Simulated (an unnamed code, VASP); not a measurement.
Two plane-wave programs on MnFe2N2

```
Fe Mn N
1.0
     2.89414    0.00000    0.00000
    -1.44707    2.50640    0.00000
     0.00000    0.00000    6.29437
Fe Mn N
2 1 2
Direct
  0.33333 0.66667 0.83280
  0.66667 0.33333 0.16720
  0.00000 0.00000 0.50000
  0.33333 0.66667 0.29319
  0.66667 0.33333 0.70681
```

Alike in both runs: task relaxation of cell and atoms; functional RPBE; k mesh 8 × 8 × 3; occupations fermi-dirac, width 0.05 eV; collinear spin.

|  | VASP | unnamed code |
| --- | --- | --- |
| version | VASP 6.6.1 | unnamed code |
| potentials or method | VASP PAW PBE potentials, release 64 (Fe, Mn_pv, N) | unnamed-code PAW |
| plane-wave cutoff (eV) | 600 | 420 |
| valence electrons in the cell | 39 | 57 |

VASP gave:

```
gap on the k mesh at the Fermi level, each at its own relaxed structure (eV)  : none
net moment per atom (μB)                                                      : 0.59
size of the moment on the site where the two differ most (μB)                 : 2.84
relaxed volume (Å³/atom)                                                      : 9.41
relaxed length of the cell vector where the two differ most in proportion (Å) : 2.924
```

Question: What did the unnamed code give for the same quantities?

Answer: gap on the k mesh at the Fermi level, each at its own relaxed structure (eV): none; net moment per atom (μB): 0.58; size of the moment on the site where the two differ most (μB): 2.63; relaxed volume (Å³/atom): 9.37; relaxed length of the cell vector where the two differ most in proportion (Å): 2.916.

VASP's potentials were made for PBE, not for RPBE. Site moments also hang on the region over which each program counts them. A gap of «none» marks a metal or a gap that the smearing closes. VASP's potentials hold 39 valence electrons a cell and the unnamed code's 57, so a difference there can come from the potentials and not from the codes.

Noted on the unnamed code's run: the plane-wave basis is chosen anew once the cell has moved, so the energies of steps on either side of that aren't comparable.

Time and hardware:

|  | VASP | unnamed code |
| --- | --- | --- |
| wall time | not given | 37 s |
| run on | 1 core | 2 threads |
| processor | Intel Xeon 6975P-C (Granite Rapids) | Arm Neoverse V1 |
| launch command | `mpirun -np 1 vasp_std > vasp.out` | `dft run input.yaml --threads 2 --pin off --max-ram 5632MiB --backend cpu --events-out ev --progress --plain --runs-dir out` |

Each time is that of a single run on a host shared with other jobs, which can slow it. The unnamed code's time covers its whole relaxation, of 7 steps. The unnamed code was a development build.
